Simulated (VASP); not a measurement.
# In3O (P4/mmm) in VASP: a series of runs

The runs below take In3O through single point, with PBE.

Everything below comes from runs of VASP 6.6.1. Logs are shortened: lines on timing, memory, paths and dates and some standing lists are left out, and cuts for length are marked.

## Step 1: The cell of the first run

Symmetry: P4/mmm, No. 123, tetragonal system. The conventional cell has a = 4.318 Å, b = 4.318 Å, c = 4.728 Å, α = 90.00°, β = 90.00°, γ = 90.00°. In (site symmetry mmm) has 8 In at 3.05 to 3.20 Å and 4 O at 3.20 Å within 4.0 Å. Within 4.0 Å of In (site symmetry 4/mmm) lie 4 O at 3.05 Å and 8 In at 3.20 Å. Within 4.0 Å of O (site symmetry 4/mmm) lie 12 In at 3.05 to 3.20 Å.

The cell was generated, and may not be a known phase.

## Step 2: Single point, PBE

INCAR

```
SYSTEM = In3O
PREC     = Accurate       ! precision mode
ENCUT    = 600            ! plane-wave cutoff, eV
EDIFF    = 1E-6           ! SCF threshold, eV
ISMEAR   = 0              ! smearing method
SIGMA    = 0.2            ! smearing width, eV
LREAL    = .False.        ! projectors in reciprocal space
LASPH    = .True.         ! aspherical terms in the spheres
NELM     = 120            ! most SCF steps
ALGO     = Normal         ! electronic algorithm
ISIF     = 2              ! what is computed and relaxed
LWAVE    = .False.        ! write WAVECAR
LCHARG   = .False.        ! write CHGCAR
GGA      = PE             ! functional
NBANDS   = 30             ! bands
GGA_COMPAT= .False.
```

KPOINTS

```
regular mesh
0
Gamma
  4 4 5
  0 0 0
```

POSCAR

```
In3O
1.0
    4.3181505862      0.0000000000      0.0000000000
    0.0000000000      4.3181505862      0.0000000000
    0.0000000000      0.0000000000      4.7284610454
In O
3 1
Direct
    0.0000000000      0.5000000000      0.0000000000
    0.5000000000      0.0000000000      0.0000000000
    0.5000000000      0.5000000000      0.5000000000
    0.0000000000      0.0000000000      0.5000000000
```

Potentials or basis: VASP PAW PBE potentials, release 64 (In_d, O).

On the command line:

```
$ cat potpaw_PBE.64/In_d/POTCAR potpaw_PBE.64/O/POTCAR > POTCAR
$ mpirun -np 1 vasp_std > vasp.out
```

OUTCAR:

```text
SYSTEM = In3O
   PREC = Accurate
   ENCUT = 600
   EDIFF = 1E-6
   ISMEAR = 0
   LREAL = .False.
   LASPH = .True.
   NELM = 120
   ISIF = 2
   GGA = PE

 ion  position               nearest neighbor table
   1  0.000  0.500  0.000-   2 3.05   2 3.05   2 3.05   2 3.05   3 3.20   3 3.20   3 3.20   3 3.20

   2  0.500  0.000  0.000-   1 3.05   1 3.05   1 3.05   1 3.05   3 3.20   3 3.20   3 3.20   3 3.20

   3  0.500  0.500  0.500-   1 3.20   2 3.20   1 3.20   2 3.20   2 3.20   2 3.20   1 3.20   1 3.20

   4  0.000  0.000  0.500-

  LATTYP: Found a simple tetragonal cell.
 ALAT       =     4.3181505862
 C/A-ratio  =     1.0950199515

  Lattice vectors:

 A1 = (   4.3181505862,   0.0000000000,   0.0000000000)
 A2 = (   0.0000000000,   4.3181505862,   0.0000000000)
 A3 = (   0.0000000000,   0.0000000000,   4.7284610454)

Analysis of symmetry for initial positions (statically):
=====================================================================
 Subroutine PRICEL returns:
 Original cell was already a primitive cell.

 Routine SETGRP: Setting up the symmetry group for a
 simple tetragonal supercell.

 Subroutine GETGRP returns: Found 16 space group operations
 (whereof 16 operations were pure point group operations)
 out of a pool of 16 trial point group operations.

The static configuration has the point symmetry D_4h.

Analysis of symmetry for dynamics (positions and initial velocities):
=====================================================================
 Subroutine PRICEL returns:
 Original cell was already a primitive cell.

 Routine SETGRP: Setting up the symmetry group for a
 simple tetragonal supercell.

 Subroutine GETGRP returns: Found 16 space group operations
 (whereof 16 operations were pure point group operations)
 out of a pool of 16 trial point group operations.

The dynamic configuration has the point symmetry D_4h.

 Subroutine INISYM returns: Found 16 space group operations
 (whereof 16 operations are pure point group operations),
 and found     1 'primitive' translations

----------------------------------------------------------------------------------------

                                     Primitive cell

  volume of cell :      88.1689

  direct lattice vectors                    reciprocal lattice vectors
     4.318150586  0.000000000  0.000000000     0.231580622  0.000000000  0.000000000
     0.000000000  4.318150586  0.000000000     0.000000000  0.231580622  0.000000000
     0.000000000  0.000000000  4.728461045     0.000000000  0.000000000  0.211485299

  length of vectors
     4.318150586  4.318150586  4.728461045     0.231580622  0.231580622  0.211485299

  position of ions in fractional coordinates (direct lattice)
     0.000000000  0.500000000  0.000000000
     0.500000000  0.000000000  0.000000000
     0.500000000  0.500000000  0.500000000
     0.000000000  0.000000000  0.500000000

  ion indices of the primitive-cell ions
   primitive index   ion index
                 1           1
                 2           2
                 3           3
                 4           4

----------------------------------------------------------------------------------------

 KPOINTS: regular mesh

Automatic generation of k-mesh.
 Grid dimensions read from file:
 generate k-points for:    4    4    5

 Generating k-lattice:

  Cartesian coordinates                     Fractional coordinates (reciprocal lattice)
     0.057895156  0.000000000  0.000000000     0.250000000  0.000000000  0.000000000
     0.000000000  0.057895156  0.000000000     0.000000000  0.250000000  0.000000000
     0.000000000  0.000000000  0.042297060     0.000000000  0.000000000  0.200000000

  Length of vectors
     0.057895156  0.057895156  0.042297060

  Shift w.r.t. Gamma in fractional coordinates (k-lattice)
     0.000000000  0.000000000  0.000000000

 Subroutine IBZKPT returns following result:
 ===========================================

 Found     18 irreducible k-points:

 Following reciprocal coordinates:
            Coordinates               Weight
  0.000000  0.000000  0.000000      1.000000
  0.250000  0.000000  0.000000      4.000000
  0.500000  0.000000  0.000000      2.000000
  0.250000  0.250000  0.000000      4.000000
  0.500000  0.250000  0.000000      4.000000
  0.500000  0.500000  0.000000      1.000000
[... 10 lines left out ...]
  0.500000  0.250000  0.400000      8.000000
  0.500000  0.500000  0.400000      2.000000
   k-points           NKPTS =     18   k-points in BZ     NKDIM =     18   number of bands    NBANDS=     30
   number of dos      NEDOS =    301   number of ions     NIONS =      4
   total plane-waves  NPLWV =  51840
   dimension x,y,z NGX =    36 NGY =   36 NGZ =   40
   dimension x,y,z NGXF=    72 NGYF=   72 NGZF=   80
   ions per type =               3   1
   NGX,Y,Z   is equivalent  to a cutoff of  13.86, 13.86, 14.06 a.u.
   NGXF,Y,Z  is equivalent  to a cutoff of  27.72, 27.72, 28.13 a.u.
 SYSTEM =  In3O
   PREC   = accura    normal or accurate (medium, high low for compatibility)
   ISTART =      0    job   : 0-new  1-cont  2-samecut
   ICHARG =      2    charge: 1-file 2-atom 10-const
   ISPIN  =      1    spin polarized calculation?
   LNONCOLLINEAR =      F non collinear calculations
   LSORBIT =      F    spin-orbit coupling
   LASPH  =      T    aspherical Exc in radial PAW
   ENCUT  =  600.0 eV  44.10 Ry    6.64 a.u.   8.62  8.62  9.44*2*pi/ulx,y,z
   NELM   =    120;   NELMIN=  2; NELMDL= -5     # of ELM steps
   EDIFF  = 0.1E-05   stopping-criterion for ELM
   LREAL  =      F    real-space projection
   EDIFFG = 0.1E-04   stopping-criterion for IOM
   NSW    =      0    number of steps for IOM
   IBRION =     -1    ionic relax: 0-MD 1-quasi-New 2-CG
   NFREE  =      0    steps in history (QN), initial steepest desc. (CG)
   ISIF   =      2    stress and relaxation
   ISYM   =      2    0-nonsym 1-usesym 2-fastsym
   POTIM  = 0.5000    time-step for ionic-motion
   TEBEG  =    0.0;   TEEND  =   0.0 temperature during run
   PSTRESS=    0.0 pullay stress
   NELECT =      45.0000    total number of electrons
   NUPDOWN=      -1.0000    fix difference up-down
   EMIN   =  10.00;   EMAX   =-10.00  energy-range for DOS
   EFERMI =   0.00;   METHOD = LEGACY
   ISMEAR =     0;   SIGMA  =   0.20  broadening in eV -4-tet -1-fermi 0-gaus
   EFERMI_NEDOS =   21; number of points for ismear=-14 and -15
   IALGO  =     38    algorithm
   IMIX   =      4    mixing-type and parameters
     AMIX     =   0.40;   BMIX     =  1.00
     AMIX_MAG =   1.60;   BMIX_MAG =  1.00
  volume/ion in A,a.u.               =      22.04       148.75
  Fermi-wavevector in a.u.,A,eV,Ry     =   1.308300  2.472328 23.288383  1.711648
  Thomas-Fermi vector in A             =   2.438976
   LORBIT       =      0    0 simple, 1 ext, 2 COOP (PROOUT), +10 PAW based schemes
   GGA     = PE    functional components
   LHFCALC =     F    Hartree Fock is set to
   AEXX    =    0.0000 exact exchange contribution
   IVDW    =     0    specifies the selected vdW correction
   LEPSILON=     F    determine dielectric tensor
   LRPA    =     F    only Hartree local field effects (RPA)
 non-spin polarized calculation
 Gauss-broadening in eV      SIGMA  =   0.20
  energy-cutoff  :      600.00
  volume of cell :       88.17
 maximum number of plane-waves:      2971
 NGX is ok and might be reduce to    36

 number of electron      45.0000011 magnetization

 Free energy of the ion-electron system (eV)
  ---------------------------------------------------
  ext. energy  EPLUGINS =         0.00000000
  ---------------------------------------------------
  free energy    TOTEN  =       -12.54727831 eV

  energy without entropy =      -12.52678581  energy(sigma->0) =      -12.53703206

 E-fermi :   6.6307     XC(G=0): -10.2185

 val. band max:        6.5562695424   @ k =   0.0000   0.0000   0.4000
 cond. band min:       6.6895203967   @ k =   0.5000   0.2500   0.2000
 fundamental gap:      0.1332508543
 Fermi energy:         6.6307443617

 k-point     1 :       0.0000    0.0000    0.0000
  band No.  band energies     occupation
      1      -9.5363      2.00000
      2      -8.6198      2.00000
      3      -8.4652      2.00000
      4      -8.4169      2.00000
      5      -8.4169      2.00000
      6      -8.3452      2.00000
[... 22 lines left out ...]
     29      12.3917      0.00000
     30      15.4062      0.00000

 k-point     2 :       0.2500    0.0000    0.0000
  band No.  band energies     occupation
      1      -9.4952      2.00000
      2      -8.5029      2.00000
      3      -8.3932      2.00000
      4      -8.3821      2.00000
      5      -8.3384      2.00000
      6      -8.2855      2.00000
[... 22 lines left out ...]
     29      13.5821      0.00000
     30      14.1312      0.00000

 k-point     3 :       0.5000    0.0000    0.0000
  band No.  band energies     occupation
      1      -9.4524      2.00000
      2      -8.3657      2.00000
      3      -8.2518      2.00000
      4      -8.2052      2.00000
      5      -8.1930      2.00000
      6      -8.1857      2.00000
[... 22 lines left out ...]
     29      12.1899      0.00000
     30      13.9729      0.00000

 k-point     4 :       0.2500    0.2500    0.0000
  band No.  band energies     occupation
      1      -9.4763      2.00000
      2      -8.4819      2.00000
      3      -8.3694      2.00000
      4      -8.3064      2.00000
      5      -8.2681      2.00000
      6      -8.1842      2.00000
[... 418 lines left out ...]
     29      14.6651      0.00000
     30      14.8636      0.00000

 k-point    17 :       0.5000    0.2500    0.4000
  band No.  band energies     occupation
      1      -9.4896      2.00000
      2      -8.3584      2.00000
      3      -8.3405      2.00000
      4      -8.3371      2.00000
      5      -8.2248      2.00000
      6      -8.1928      2.00000
[... 22 lines left out ...]
     29      14.8408      0.00000
     30      15.2891      0.00000

 k-point    18 :       0.5000    0.5000    0.4000
  band No.  band energies     occupation
      1      -9.5217      2.00000
      2      -8.4182      2.00000
      3      -8.4182      2.00000
      4      -8.3997      2.00000
      5      -8.2169      2.00000
      6      -8.2169      2.00000
[... 22 lines left out ...]
     29      16.0890      0.00000
     30      16.0890      0.00000

------------------------ aborting loop because EDIFF is reached ----------------------------------------

  FORCE on cell =-STRESS in cart. coord.  units (eV):
  Direction    XX          YY          ZZ          XY          YZ          ZX
  --------------------------------------------------------------------------------------
  -------------------------------------------------------------------------------------
  Total       -0.1019184     -0.1019184     -0.2632704      0.0000000      0.0000000      0.0000000
  in kB       -1.8520293     -1.8520293     -4.7840674      0.0000000      0.0000000      0.0000000
  external PRESSURE =      -2.8293753 kB  Pullay stress =       0.0000000 kB

 VOLUME and BASIS-vectors are now :
 -----------------------------------------------------------------------------
  energy-cutoff  :      600.00
  volume of cell :       88.17
      direct lattice vectors                 reciprocal lattice vectors
     4.318150586  0.000000000  0.000000000     0.231580622  0.000000000  0.000000000
     0.000000000  4.318150586  0.000000000     0.000000000  0.231580622  0.000000000
     0.000000000  0.000000000  4.728461045     0.000000000  0.000000000  0.211485299

 POSITION                                       TOTAL-FORCE (eV/Angst)
 -----------------------------------------------------------------------------------
      0.00000      2.15908      0.00000         0.000000      0.000000      0.000000
      2.15908      0.00000      0.00000         0.000000      0.000000      0.000000
      2.15908      2.15908      2.36423         0.000000      0.000000      0.000000
      0.00000      0.00000      2.36423         0.000000      0.000000      0.000000
 -----------------------------------------------------------------------------------
    total drift:                                0.000000      0.000000     -0.000000

  FREE ENERGIE OF THE ION-ELECTRON SYSTEM (eV)
  ---------------------------------------------------
  free  energy   TOTEN  =       -12.5472783066 eV

  energy  without entropy=      -12.5267858138  energy(sigma->0) =      -12.53703206
```

Wall time 76 s (1 thread of Intel Xeon (Emerald Rapids), shared host); peak memory 0.23 GiB.

What came out:

```
Free energy            : -12.5473 eV
Pressure               : -0.3 GPa
Band gap on the k mesh : zero (an odd number of electrons rules out a gap without spin polarisation)
```

Caveat: the k points lie up to 0.36 Å⁻¹ apart, too coarse for converged energies and pressures of a metal; spin-orbit coupling is left out, which moves the levels of the heavy elements.

## Step 3: Single point, PBE

This run uses another cell than the first one, of 21.81 Å³/atom.

INCAR

```
SYSTEM = In3O
  PREC = Accurate
  ENCUT = 600
  EDIFF = 1E-6
  ISMEAR = 0
  SIGMA = 0.2
  LREAL = .False.
  LASPH = .True.
  NELM = 120
  ALGO = Normal
  ISIF = 2
  LWAVE = .False.
  LCHARG = .True.
  GGA = PE
  LELF = .True.
  LVHAR = .True.
  NBANDS = 30
  GGA_COMPAT = .False.
```

KPOINTS

```
regular mesh
0
Gamma
  7 7 2
  0 0 0
```

POSCAR

```
In3O
1.0
    3.0896544266      0.0000000000      0.0000000000
    0.0000000000      3.0896544266      0.0000000000
    0.0000000000      0.0000000000      9.1374434952
In O
3 1
Direct
    0.5000000000      0.5000000000      0.8322453915
    0.0000000000      0.0000000000      0.5000000000
    0.5000000000      0.5000000000      0.1677546085
    0.0000000000      0.0000000000      0.0000000000
```

Potentials or basis: VASP PAW PBE potentials, release 64 (In_d, O).

On the command line:

```
$ cat potpaw_PBE.64/In_d/POTCAR potpaw_PBE.64/O/POTCAR > POTCAR
$ mpirun -np 1 vasp_std > vasp.out
```

It took 77 s on 1 thread of Intel Xeon 8481C, shared host; peak memory 0.26 GiB.

It converged, with:

```
Free energy            : -13.7368 eV
Pressure               : 0.5 GPa
Largest force          : 0.055 eV/Å
Band gap on the k mesh : zero (an odd number of electrons rules out a gap without spin polarisation)
```

Forces on the atoms (eV/Å):
```
In   0.000  0.000  0.055
In   0.000  0.000  0.000
In   0.000  0.000 -0.055
O    0.000  0.000  0.000
```

Stress tensor (GPa, compression positive):
```
0.50 0.00 0.00
0.00 0.50 0.00
0.00 0.00 0.39
```

Levels at points of the mesh, in eV from the Fermi level:
```tsv
k point	band 18	band 19	band 20	band 21	band 22	band 23	band 24	band 25	band 26	band 27
(0.00, 0.00, 0.00)	-7.61	-5.51	-2.92	-2.23	-2.23	0.83	1.51	7.46	7.46	8.41
(0.00, 0.00, 0.50)	-6.85	-6.34	-2.23	-2.23	-1.72	-1.31	4.07	5.60	7.36	7.36
```

Caveat: spin-orbit coupling is left out, which moves the levels of the heavy elements.

The gap in the log of VASP goes by the Fermi energy; the results here count the filled bands.